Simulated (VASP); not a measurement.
Runs of VASP 6.6.1 on RaSi. The structure is that of space group Pm-3m (No. 221), or close to it. The cells are those of the table. 

```csv
cell,k mesh,gap on the mesh (eV),pressure (GPa)
"a = 4.037 Å, 2 atoms",8 × 8 × 8,none,0.0
"a = 4.039 Å, 2 atoms",8 × 8 × 8,none,0.0
"a = 4.391 Å, 2 atoms",4 × 4 × 4,none,(a)
"a = 4.317 Å, 2 atoms",4 × 4 × 4,none,-4.5
"a = 4.045 Å, 2 atoms",4 × 4 × 4,none,0.0
"a = 4.045 Å, 2 atoms",8 × 8 × 8,none,(b)
"a = 4.101 Å, 2 atoms",4 × 4 × 4,none,-1.3
"a = 3.983 Å, 2 atoms",8 × 8 × 8,none,1.4
```

Alike in all rows: task single point; level PBEsol; potentials or basis VASP PAW PBE potentials, release 64 (Ra_sv, Si); no spin polarisation; cutoff (eV) 500; smearing gaussian 0.05 eV.

Q: Fill in the values left out.

A: (a) -5.0; (b) -0.1.

Caveats: some runs use coarse meshes; the PAW data sets were made with another functional, which shifts forces and pressure a little; spin-orbit coupling is left out, which moves the levels of the heavy elements; the cell stands under tension (at least some runs).

A k mesh can miss the band edges, and the runs leave out spin-orbit coupling on Ra.

A gap of «none» marks levels without a gap at the run's occupations.

Time and hardware: 8 timed runs behind this (PBEsol single point; inputs of 2 atoms) took 9.5 to 23 s of wall time each (median 19 s), on one MPI rank of Intel Xeon Platinum 8259CL (Skylake/Cascade Lake). Launch command: `mpirun -np 1 vasp_std > vasp.out`. The hosts were shared, so the times are rough.
